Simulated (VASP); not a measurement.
# Be2Se3 in VASP: further runs

The runs below take Be2Se3 through single point, with PBE.

Everything below comes from runs of VASP 6.6.1. Logs are shortened: lines on timing, memory, paths and dates and some standing lists are left out, and cuts for length are marked.

## 1. The cell of the first run

It takes space group R-3m (No. 166, trigonal). Conventional cell: a = 3.518 Å, b = 3.518 Å, c = 24.989 Å, α = 90.00°, β = 90.00°, γ = 120.00°. Be (site symmetry 3m) has 6 Se at 2.23 to 2.67 Å within 2.9 Å. Within 3.6 Å of Se (site symmetry -3m) lie 6 Be at 2.67 Å and 12 Se at 3.35 to 3.52 Å. Within 2.9 Å of Se (site symmetry 3m) lie 3 Be at 2.23 Å.

The cell was generated, and may not be a known phase.

## 2. Single point, PBE

The input, INCAR:

```
SYSTEM = Be2Se3
ALGO     = Normal         ! electronic algorithm
EDIFF    = 1E-6           ! SCF threshold, eV
ENCUT    = 600            ! plane-wave cutoff, eV
GGA      = PE             ! functional
GGA_COMPAT= .False.      
ISIF     = 2              ! what is computed and relaxed
ISMEAR   = 0              ! smearing method
LASPH    = .True.         ! aspherical terms in the spheres
LCHARG   = .False.        ! write CHGCAR
LREAL    = .False.        ! projectors in reciprocal space
LWAVE    = .False.        ! write WAVECAR
NBANDS   = 19             ! bands
NELM     = 120            ! most SCF steps
PREC     = Accurate       ! precision mode
SIGMA    = 0.2            ! smearing width, eV
```

The input, KPOINTS:

```
k-points
0
Gamma
  5 5 5
  0 0 0
```

The input, POSCAR:

```
Be2Se3
1.0
    1.7590375133      1.0155807818      8.3297886280
   -1.7590375133      1.0155807818      8.3297886280
    0.0000000000     -2.0311615637      8.3297886280
Be Se
2 3
Direct
    0.4029730490      0.4029730490      0.4029730490
    0.5970269510      0.5970269510      0.5970269510
    0.0000000000      0.0000000000      0.0000000000
    0.2267970035      0.2267970035      0.2267970035
    0.7732029965      0.7732029965      0.7732029965
```

Potentials or basis: VASP PAW PBE potentials, release 64 (Be, Se).

Command:

```console
cat potpaw_PBE.64/Be/POTCAR potpaw_PBE.64/Se/POTCAR > POTCAR
mpirun -np 1 vasp_std > vasp.out
```

OUTCAR:

```text
SYSTEM = Be2Se3
   EDIFF = 1E-6
   ENCUT = 600
   GGA = PE
   ISIF = 2
   ISMEAR = 0
   LASPH = .True.
   LREAL = .False.
   NELM = 120
   PREC = Accurate

 ion  position               nearest neighbor table
   1  0.403  0.403  0.403-   5 2.23   5 2.23   5 2.23
   2  0.597  0.597  0.597-   4 2.23   4 2.23   4 2.23
   3  0.000  0.000  0.000-
   4  0.227  0.227  0.227-   2 2.23   2 2.23   2 2.23
   5  0.773  0.773  0.773-   1 2.23   1 2.23   1 2.23

  LATTYP: Found a trigonal (rhomboedric) cell.
 ALAT       =     8.5738553688
 COS(alpha) =     0.9158163228

  Lattice vectors:

 A1 = (   1.7590375133,   1.0155807818,   8.3297886280)
 A2 = (  -1.7590375133,   1.0155807818,   8.3297886280)
 A3 = (   0.0000000000,  -2.0311615637,   8.3297886280)

Analysis of symmetry for initial positions (statically):
=====================================================================
 Subroutine PRICEL returns:
 Original cell was already a primitive cell.

 Routine SETGRP: Setting up the symmetry group for a
 trigonal (rhombohedral) supercell.

 Subroutine GETGRP returns: Found 12 space group operations
 (whereof 12 operations were pure point group operations)
 out of a pool of 12 trial point group operations.

The static configuration has the point symmetry D_3d.

Analysis of symmetry for dynamics (positions and initial velocities):
=====================================================================
 Subroutine PRICEL returns:
 Original cell was already a primitive cell.

 Routine SETGRP: Setting up the symmetry group for a
 trigonal (rhombohedral) supercell.

 Subroutine GETGRP returns: Found 12 space group operations
 (whereof 12 operations were pure point group operations)
 out of a pool of 12 trial point group operations.

The dynamic configuration has the point symmetry D_3d.

 Subroutine INISYM returns: Found 12 space group operations
 (whereof 12 operations are pure point group operations),
 and found     1 'primitive' translations

----------------------------------------------------------------------------------------

                                     Primitive cell

  volume of cell :      89.2842

  direct lattice vectors                    reciprocal lattice vectors
     1.759037513  1.015580782  8.329788628     0.284246354  0.164109709  0.040017022
    -1.759037513  1.015580782  8.329788628    -0.284246354  0.164109709  0.040017022
     0.000000000 -2.031161564  8.329788628     0.000000000 -0.328219418  0.040017022

  length of vectors
     8.573855369  8.573855369  8.573855369     0.330649888  0.330649888  0.330649888

  position of ions in fractional coordinates (direct lattice)
     0.402973049  0.402973049  0.402973049
     0.597026951  0.597026951  0.597026951
     0.000000000  0.000000000  0.000000000
     0.226797004  0.226797004  0.226797004
     0.773202996  0.773202996  0.773202996

  ion indices of the primitive-cell ions
   primitive index   ion index
                 1           1
                 2           2
                 3           3
                 4           4
                 5           5

----------------------------------------------------------------------------------------

 KPOINTS: k-points

Automatic generation of k-mesh.
 Grid dimensions read from file:
 generate k-points for:    5    5    5

 Generating k-lattice:

  Cartesian coordinates                     Fractional coordinates (reciprocal lattice)
     0.056849271  0.032821942  0.008003404     0.200000000  0.000000000  0.000000000
    -0.056849271  0.032821942  0.008003404     0.000000000  0.200000000  0.000000000
     0.000000000 -0.065643884  0.008003404     0.000000000  0.000000000  0.200000000

  Length of vectors
     0.066129978  0.066129978  0.066129978

  Shift w.r.t. Gamma in fractional coordinates (k-lattice)
     0.000000000  0.000000000  0.000000000

 Subroutine IBZKPT returns following result:
 ===========================================

 Found     19 irreducible k-points:

 Following reciprocal coordinates:
            Coordinates               Weight
  0.000000  0.000000  0.000000      1.000000
  0.200000  0.000000  0.000000      6.000000
  0.400000  0.000000  0.000000      6.000000
  0.200000  0.200000  0.000000      6.000000
  0.400000  0.200000  0.000000     12.000000
 -0.400000  0.200000 -0.000000     12.000000
[... 11 lines left out ...]
  0.400000  0.400000  0.400000      2.000000
 -0.400000  0.400000  0.400000      6.000000
   k-points           NKPTS =     19   k-points in BZ     NKDIM =     19   number of bands    NBANDS=     19
   number of dos      NEDOS =    301   number of ions     NIONS =      5
   total plane-waves  NPLWV = 343000
   dimension x,y,z NGX =    70 NGY =   70 NGZ =   70
   dimension x,y,z NGXF=   140 NGYF=  140 NGZF=  140
   ions per type =               2   3
   NGX,Y,Z   is equivalent  to a cutoff of  13.57, 13.57, 13.57 a.u.
   NGXF,Y,Z  is equivalent  to a cutoff of  27.15, 27.15, 27.15 a.u.
 SYSTEM =  Be2Se3
   PREC   = accura    normal or accurate (medium, high low for compatibility)
   ISTART =      0    job   : 0-new  1-cont  2-samecut
   ICHARG =      2    charge: 1-file 2-atom 10-const
   ISPIN  =      1    spin polarized calculation?
   LNONCOLLINEAR =      F non collinear calculations
   LSORBIT =      F    spin-orbit coupling
   LASPH  =      T    aspherical Exc in radial PAW
   ENCUT  =  600.0 eV  44.10 Ry    6.64 a.u.  17.12 17.12 17.12*2*pi/ulx,y,z
   NELM   =    120;   NELMIN=  2; NELMDL= -5     # of ELM steps
   EDIFF  = 0.1E-05   stopping-criterion for ELM
   LREAL  =      F    real-space projection
   EDIFFG = 0.1E-04   stopping-criterion for IOM
   NSW    =      0    number of steps for IOM
   IBRION =     -1    ionic relax: 0-MD 1-quasi-New 2-CG
   NFREE  =      0    steps in history (QN), initial steepest desc. (CG)
   ISIF   =      2    stress and relaxation
   ISYM   =      2    0-nonsym 1-usesym 2-fastsym
   POTIM  = 0.5000    time-step for ionic-motion
   TEBEG  =    0.0;   TEEND  =   0.0 temperature during run
   PSTRESS=    0.0 pullay stress
   NELECT =      22.0000    total number of electrons
   NUPDOWN=      -1.0000    fix difference up-down
   EMIN   =  10.00;   EMAX   =-10.00  energy-range for DOS
   EFERMI =   0.00;   METHOD = LEGACY
   ISMEAR =     0;   SIGMA  =   0.20  broadening in eV -4-tet -1-fermi 0-gaus
   EFERMI_NEDOS =   21; number of points for ismear=-14 and -15
   IALGO  =     38    algorithm
   IMIX   =      4    mixing-type and parameters
     AMIX     =   0.40;   BMIX     =  1.00
     AMIX_MAG =   1.60;   BMIX_MAG =  1.00
  volume/ion in A,a.u.               =      17.86       120.50
  Fermi-wavevector in a.u.,A,eV,Ry     =   1.026339  1.939499 14.331990  1.053372
  Thomas-Fermi vector in A             =   2.160227
   LORBIT       =      0    0 simple, 1 ext, 2 COOP (PROOUT), +10 PAW based schemes
   GGA     = PE    functional components
   LHFCALC =     F    Hartree Fock is set to
   AEXX    =    0.0000 exact exchange contribution
   IVDW    =     0    specifies the selected vdW correction
   LEPSILON=     F    determine dielectric tensor
   LRPA    =     F    only Hartree local field effects (RPA)
 non-spin polarized calculation
 Gauss-broadening in eV      SIGMA  =   0.20
  energy-cutoff  :      600.00
  volume of cell :       89.28
 maximum number of plane-waves:      2998
 NGX is ok and might be reduce to    70

 number of electron      22.0000000 magnetization

 Free energy of the ion-electron system (eV)
  ---------------------------------------------------
  ext. energy  EPLUGINS =         0.00000000
  ---------------------------------------------------
  free energy    TOTEN  =       -18.88377759 eV

  energy without entropy =      -18.80689866  energy(sigma->0) =      -18.84533813

 E-fermi :   3.7682     XC(G=0):  -9.7282

 val. band max:        3.7448540317   @ k =  -0.2000   0.2000   0.2000
 cond. band min:       3.7897897048   @ k =   0.4000   0.4000   0.4000
 fundamental gap:      0.0449356731
 Fermi energy:         3.7681729266

 k-point     1 :       0.0000    0.0000    0.0000
  band No.  band energies     occupation
      1     -10.6588      2.00000
      2      -9.4752      2.00000
      3      -8.9177      2.00000
      4      -0.9902      2.00000
      5       0.4147      2.00000
      6       3.4858      1.95415
[... 11 lines left out ...]
     18      10.2220      0.00000
     19      10.2220      0.00000

 k-point     2 :       0.2000    0.0000    0.0000
  band No.  band energies     occupation
      1     -10.2407      2.00000
      2      -9.1546      2.00000
      3      -8.6165      2.00000
      4      -0.8166      2.00000
      5       0.2996      2.00000
      6       1.1681      2.00000
[... 11 lines left out ...]
     18      10.9240      0.00000
     19      11.0118      0.00000

 k-point     3 :       0.4000    0.0000    0.0000
  band No.  band energies     occupation
      1      -9.2495      2.00000
      2      -8.4947      2.00000
      3      -8.2076      2.00000
      4      -1.9459      2.00000
      5      -1.2186      2.00000
      6      -0.6606      2.00000
[... 11 lines left out ...]
     18      10.7380      0.00000
     19      12.2735      0.00000

 k-point     4 :       0.2000    0.2000    0.0000
  band No.  band energies     occupation
      1     -10.2289      2.00000
      2      -9.2140      2.00000
      3      -8.5624      2.00000
      4      -0.9015      2.00000
      5       0.2202      2.00000
      6       1.3899      2.00000
[... 11 lines left out ...]
     18      11.1662      0.00000
     19      11.2279      0.00000

 k-point     5 :       0.4000    0.2000    0.0000
  band No.  band energies     occupation
      1      -9.4919      2.00000
      2      -8.7201      2.00000
      3      -8.1860      2.00000
      4      -1.0983      2.00000
      5      -0.7013      2.00000
      6      -0.2630      2.00000
[... 11 lines left out ...]
     18      11.4471      0.00000
     19      11.6444      0.00000
[... 224 lines left out ...]
      2      -8.3462      2.00000
      3      -8.1443      2.00000
      4      -1.8928      2.00000
      5      -1.2296      2.00000
      6      -0.9397      2.00000
[... 11 lines left out ...]
     18      11.9350      0.00000
     19      12.0898      0.00000

 k-point    17 :      -0.4000   -0.4000    0.2000
  band No.  band energies     occupation
      1      -9.1854      2.00000
      2      -8.6907      2.00000
      3      -8.0724      2.00000
      4      -1.8603      2.00000
      5      -1.0727      2.00000
      6      -0.8345      2.00000
[... 11 lines left out ...]
     18      10.8300      0.00000
     19      11.4927      0.00000

 k-point    18 :       0.4000    0.4000    0.4000
  band No.  band energies     occupation
      1     -10.5577      2.00000
      2      -9.8336      2.00000
      3      -8.6018      2.00000
      4      -1.7230      2.00000
      5       2.1054      2.00000
      6       3.4569      1.97226
[... 11 lines left out ...]
     18       9.9593      0.00000
     19       9.9593      0.00000

 k-point    19 :      -0.4000    0.4000    0.4000
  band No.  band energies     occupation
      1     -10.1390      2.00000
      2      -9.4880      2.00000
      3      -8.3404      2.00000
      4      -1.3124      2.00000
      5       0.6655      2.00000
      6       1.3247      2.00000
[... 11 lines left out ...]
     18      10.9803      0.00000
     19      11.3545      0.00000

------------------------ aborting loop because EDIFF is reached ----------------------------------------

  FORCE on cell =-STRESS in cart. coord.  units (eV):
  Direction    XX          YY          ZZ          XY          YZ          ZX
  --------------------------------------------------------------------------------------
  -------------------------------------------------------------------------------------
  Total        0.1540627      0.1540627      0.3679864      0.0000000     -0.0000000      0.0000000
  in kB        2.7646054      2.7646054      6.6033998      0.0000000     -0.0000000      0.0000000
  external PRESSURE =       4.0442035 kB  Pullay stress =       0.0000000 kB

 VOLUME and BASIS-vectors are now :
 -----------------------------------------------------------------------------
  energy-cutoff  :      600.00
  volume of cell :       89.28
      direct lattice vectors                 reciprocal lattice vectors
     1.759037513  1.015580782  8.329788628     0.284246354  0.164109709  0.040017022
    -1.759037513  1.015580782  8.329788628    -0.284246354  0.164109709  0.040017022
     0.000000000 -2.031161564  8.329788628     0.000000000 -0.328219418  0.040017022

 POSITION                                       TOTAL-FORCE (eV/Angst)
 -----------------------------------------------------------------------------------
      0.00000     -0.00000     10.07004         0.000000     -0.000000      0.020726
      0.00000     -0.00000     14.91932         0.000000      0.000000     -0.020726
      0.00000      0.00000      0.00000         0.000000     -0.000000      0.000000
      0.00000     -0.00000      5.66751         0.000000      0.000000     -0.043514
      0.00000     -0.00000     19.32185         0.000000     -0.000000      0.043514
 -----------------------------------------------------------------------------------
    total drift:                                0.000000     -0.000000      0.000000

  FREE ENERGIE OF THE ION-ELECTRON SYSTEM (eV)
  ---------------------------------------------------
  free  energy   TOTEN  =       -18.8837775922 eV

  energy  without entropy=      -18.8068986639  energy(sigma->0) =      -18.84533813
```

Wall time 5.3 min (1 thread of Intel Xeon 8481C, shared host); peak memory 0.65 GiB.

What came out:

```yaml
Free_energy: -18.8838 eV
Pressure: 0.4 GPa
Largest_force: 0.044 eV/Å
Band_gap_on_the_k_mesh: zero (bands 11 and 12 overlap by 0.85 eV)
```

Forces on the atoms (eV/Å):
```
Be   0.000  0.000  0.021
Be   0.000  0.000 -0.021
Se   0.000  0.000  0.000
Se   0.000  0.000 -0.044
Se   0.000  0.000  0.044
```

Levels at points of the mesh, in eV from the Fermi level:
| k point | band 9 | band 10 | band 11 | band 12 | band 13 | band 14 |
| --- | --- | --- | --- | --- | --- | --- |
| (0.00, 0.00, 0.00) | -0.16 | 0.02 | 0.02 | 1.23 | 4.22 | 5.03 |

Caveat: the k points lie up to 0.42 Å⁻¹ apart, too coarse for converged energies and pressures of a metal.

(Part 1 of 2 ends here.)

The gap in the log of VASP goes by the Fermi energy; the results here count the filled bands.